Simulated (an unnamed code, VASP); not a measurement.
**Tl in VASP and in the unnamed code**

INCAR

```
PREC = Accurate ; ENCUT = 600
EDIFF = 1E-6 ; ISMEAR = 1
SIGMA = 0.05 ; LREAL = F
LASPH = T ; NELM = 150
ALGO = Normal ; ISIF = 3
LWAVE = F ; LCHARG = F
LNONCOLLINEAR = T ; MAGMOM = -0.166 -0.065 -0.025
LORBIT = 11 ; GGA = B5
ALDAX = 1.0 ; AGGAX = 1.0
AGGAC = 1.0 ; ALDAC = 0.0
IBRION = 2 ; NSW = 80
EDIFFG = -0.01
```

KPOINTS

```
Automatic mesh
0
Gamma
  7 7 7
```

POSCAR

```
Tl
1.0
    0.0000000000      2.4663412330      2.4663412330
    2.4663412330      0.0000000000      2.4663412330
    2.4663412330      2.4663412330      0.0000000000
Tl
1
Direct
    0.0000000000      0.0000000000      0.0000000000
```

input.yaml

```yaml
crystal:
  lattice:
    - [0.0, 2.466341233, 2.466341233]
    - [2.466341233, 0.0, 2.466341233]
    - [2.466341233, 2.466341233, 0.0]
  atoms:
    - { symbol: Tl, position: [0.0, 0.0, 0.0], spin: 0.18, spin_axis: [-0.922137, -0.361078, -0.138876] }
kpoints:
  mp_grid: { grid: [7, 7, 7] }
scf:
  occupations: { method: cold, width: 0.05 }
  mixing: { algorithm: broyden, beta: 0.5 }
hamiltonian:
  xc: blyp
  pseudopotentials: { kind: all_electron, lapw: { basis_error: 0.002 } }
magnetization:
  noncollinear: true
output:
  forces: true
  stress: true
relax:
  f_tol: 0.01
  max_steps: 60
  cell: {}
```

Alike in both runs: task relaxation of cell and atoms; functional BLYP; k mesh 7 × 7 × 7; non-collinear spin.

|  | VASP | unnamed code |
| --- | --- | --- |
| version | VASP 6.6.1 | unnamed code |
| potentials or method | VASP PAW PBE potentials, release 64 (Tl_d), cutoff 600 eV | all-electron LAPW, scalar-relativistic |
| occupations | methfessel-paxton of order 1, width 0.05 eV | cold, width 0.05 eV |

|  | VASP | unnamed code | unnamed code less VASP |
| --- | --- | --- | --- |
| net moment per atom (μB) | 0.00 | 0.00 | 0.000 |
| relaxed volume (Å³/atom) | 35.63 | 35.61 | -0.016 |
| relaxed cell length with the largest relative difference (Å) | 3.693 | 3.693 | -0.0006 |

VASP's potentials were made for PBE, not for BLYP. The unnamed code ran all-electron here, and VASP with PAW potentials.

Neither program's run includes spin-orbit coupling. Noted on VASP's run: the volume moved by over 15 %. Noted on the unnamed code's run: the volume moved by over 15 %; the program listed the state as in doubt.

Cost of the runs:

- unnamed code: 68 s of wall time on 1 thread of an Intel Xeon Platinum 8259CL (Skylake/Cascade Lake), started by `dft run input.yaml --threads 1 --pin off --max-ram 2560MiB --backend cpu --events-out ev --progress --plain --runs-dir out`.

Each run was timed once on a shared host, so it is rough. The unnamed code's time covers its whole relaxation, of 5 steps. The unnamed code was a development build. These times show the scale of the cost.
